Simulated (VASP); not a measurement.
Crystal: LiZnGaC6N6.

```
CELL_PARAMETERS angstrom
0.00000 5.07200 5.07200
5.07200 0.00000 5.07200
5.07200 5.07200 0.00000
ATOMIC_POSITIONS crystal
Li 0.75000 0.75000 0.75000
Zn 0.00000 0.00000 0.00000
Ga 0.50000 0.50000 0.50000
C 0.81102 0.18898 0.18898
C 0.18898 0.18898 0.81102
C 0.81102 0.18898 0.81102
C 0.18898 0.81102 0.81102
C 0.81102 0.81102 0.18898
C 0.18898 0.81102 0.18898
N 0.69568 0.30432 0.30432
N 0.30432 0.30432 0.69568
N 0.69568 0.30432 0.69568
N 0.30432 0.69568 0.69568
N 0.69568 0.69568 0.30432
N 0.30432 0.69568 0.30432
```

* Program: VASP 6.6.1
* Task: relaxation of cell and atoms
* Functional: PBE
* Potentials or basis: VASP PAW PBE potentials, release 64 (Li_sv, Zn, Ga_d, C, N)
* Cutoff: 600 eV
* k mesh: 4 × 4 × 4
* Occupations: gaussian, width 0.1 eV
* Spin: no spin polarisation

At the start: pressure 11.9 GPa; volume 17.40 Å³/atom.

**Question.** Where does the relaxation end?

**Answer.** Over 33 steps the energy falls by 198.2 meV/atom and the volume is 21.26 Å³/atom (+22.2 %); space group F-43m (No. 216, to 0.1 Å) before and after.

Step by step:
```
step  energy change (eV)  largest force (eV/Å)  pressure (GPa)  volume (Å³)
   1              0.0000                3.3727           11.85       260.96
   2              2.6676               19.1458           18.12       312.65
   3             -1.1676                6.0281           12.58       278.74
   4             -2.3122                3.2650            6.06       295.44
   5             -2.7135                2.1885           -3.90       334.78
   6             -2.8620                0.9677           -1.23       321.60
   7             -2.8633                0.8159           -0.87       320.05
   8             -2.8818                0.4853           -0.72       321.44
   9             -2.8955                0.7828           -0.45       324.09
  10             -2.9135                0.5148           -0.77       325.32
  11             -2.9293                0.3631           -1.39       327.95
  12             -2.9431                0.2277           -0.97       327.59
  13             -2.9463                0.4442           -0.62       327.32
  14             -2.9575                0.0634           -0.70       326.26
  15             -2.9581                0.0939           -0.72       325.94
  16             -2.9614                0.1438           -0.44       324.89
  17             -2.9623                0.2811           -0.19       323.98
  18             -2.9645                0.1846           -0.18       323.24
  19             -2.9656                0.1481           -0.18       322.14
  20             -2.9664                0.1079           -0.08       321.71
  21             -2.9671                0.1443            0.06       321.01
  22             -2.9669                0.2736            0.35       319.62
  23             -2.9673                0.1991            0.19       320.43
  24             -2.9680                0.1500            0.18       320.15
  25             -2.9687                0.0968            0.15       319.74
  26             -2.9687                0.2297            0.11       318.91
  27             -2.9689                0.1669            0.12       319.30
  28             -2.9697                0.1239            0.18       319.08
  29             -2.9709                0.1029            0.32       318.43
  30             -2.9718                0.0706            0.21       318.50
  31             -2.9720                0.1299            0.12       318.55
  32             -2.9725                0.0753            0.11       318.67
  33             -2.9728                0.0255            0.11       318.83
```

Final structure:
```xyz
15
Lattice="0.0000 5.4222 5.4222 5.4222 0.0000 5.4222 5.4222 5.4222 0.0000" Properties=species:S:1:pos:R:3 pbc="T T T"
Li    8.1333    8.1333    8.1333
Zn    0.0000    0.0000    0.0000
Ga    5.4222    5.4222    5.4222
C     2.2161    5.4222    5.4222
C     5.4222    5.4222    2.2161
C     5.4222    8.6282    5.4222
C     8.6282    5.4222    5.4222
C     5.4222    5.4222    8.6282
C     5.4222    2.2161    5.4222
N     3.3881    5.4222    5.4222
N     5.4222    5.4222    3.3881
N     5.4222    7.4562    5.4222
N     7.4562    5.4222    5.4222
N     5.4222    5.4222    7.4562
N     5.4222    3.3881    5.4222
```

Caveat: the cutoff is under 1.25 times the usual one of these potentials, so pressure, stress and relaxed cells hold a basis-set (Pulay) error; the volume moved by over 15 % at a fixed basis, so the end points are rough.

Time and hardware: the PBE cell relaxation behind this (15 atoms in its input) took 59 min of wall time on one MPI rank of Intel Xeon Platinum 8488C (Sapphire Rapids). The command was `mpirun -np 1 vasp_std > vasp.out`. The host was shared with other jobs.
